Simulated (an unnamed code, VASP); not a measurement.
Two plane-wave programs on Ge8Sb16Te31

```
Ge Sb Te
1.0
    12.23830    0.00000    0.00000
     0.00000   12.23830    0.00000
    -6.11915   -6.11915   12.10283
Ge Sb Te
8 16 31
Direct
  0.00370 0.98200 0.98563
  0.01469 0.02068 0.50352
  0.45545 0.93663 0.45235
  0.47579 0.01253 0.94932
  0.02061 0.50404 0.46900
  0.94512 0.50152 0.97280
  0.38341 0.46613 0.92339
  0.53848 0.42127 0.47935
  0.26296 0.22112 0.47461
  0.13180 0.19374 0.00076
  0.70656 0.28868 0.96042
  0.94464 0.26101 0.59508
  0.26615 0.69045 0.02841
  0.22737 0.65723 0.46894
  0.73627 0.75090 0.48630
  0.77828 0.81521 0.00201
  0.39292 0.07271 0.23267
  0.38755 0.12572 0.74068
  0.83482 0.07694 0.78254
  0.75051 0.08267 0.22579
  0.45715 0.59488 0.80636
  0.39504 0.57614 0.27273
  0.88442 0.67999 0.27101
  0.97570 0.57813 0.74135
  0.99750 0.25176 0.40518
  0.50575 0.19954 0.47691
  0.49418 0.30453 0.99777
  0.98314 0.80739 0.52483
  0.04605 0.73787 0.03497
  0.55319 0.83580 0.02121
  0.46641 0.74710 0.51253
  0.16381 0.08521 0.23981
  0.05295 0.13644 0.77281
  0.58290 0.26040 0.73977
  0.71298 0.24674 0.40346
  0.22569 0.69093 0.77901
  0.14022 0.54089 0.23739
  0.64265 0.61598 0.25017
  0.63106 0.71961 0.77467
  0.36829 0.49596 0.56093
  0.23479 0.45738 0.02179
  0.74843 0.58182 0.01272
  0.82481 0.52905 0.51787
  0.22454 0.97666 0.97385
  0.23299 0.98929 0.49264
  0.71108 0.00716 0.54659
  0.64331 0.02293 0.86887
  0.23113 0.30155 0.71264
  0.34946 0.34888 0.27830
  0.90907 0.43963 0.25229
  0.80482 0.40859 0.74096
  0.46519 0.84422 0.25058
  0.30161 0.88401 0.73495
  0.86411 0.83762 0.76155
  0.91713 0.93410 0.28083
```

Alike in both runs: task single point; functional PBE; k mesh 1 × 1 × 1; occupations gaussian, width 0.05 eV; collinear spin.

```csv
,VASP,unnamed code
version,VASP 6.6.1,unnamed code
potentials or method,"VASP PAW PBE potentials, release 64 (Ge_d, Sb, Te)","scalar-relativistic, plane waves, PAW"
plane-wave cutoff (eV),410,420
valence electrons in the cell,378,848
```

|  | VASP | unnamed code | unnamed code less VASP |
| --- | --- | --- | --- |
| gap on the k mesh at the Fermi level (eV) | 0.35 | 0.35 | +0.001 |
| rms of the force components (eV/Å) | 0.055 | 0.055 | -0.0004 |

Atom by atom the forces differ by 0.013 eV/Å (rms over components). VASP's potentials hold 378 valence electrons a cell and the unnamed code's 848, so a difference there can come from the potentials and not from the codes. The unnamed code's warnings: stability check not made.

Neither program's run includes spin-orbit coupling.

How long it took:

- unnamed code: 31 s of wall time on 8 threads of an Intel Xeon Platinum 8488C (Sapphire Rapids), started by `dft run input.yaml --threads 8 --pin off --max-ram 16384MiB --backend cpu --events-out ev --progress --plain --runs-dir out`.

Each time is that of a single run on a host shared with other jobs, which can slow it. A run may also have computed things that aren't shown. The unnamed code was a development build. These times show the scale of the cost.
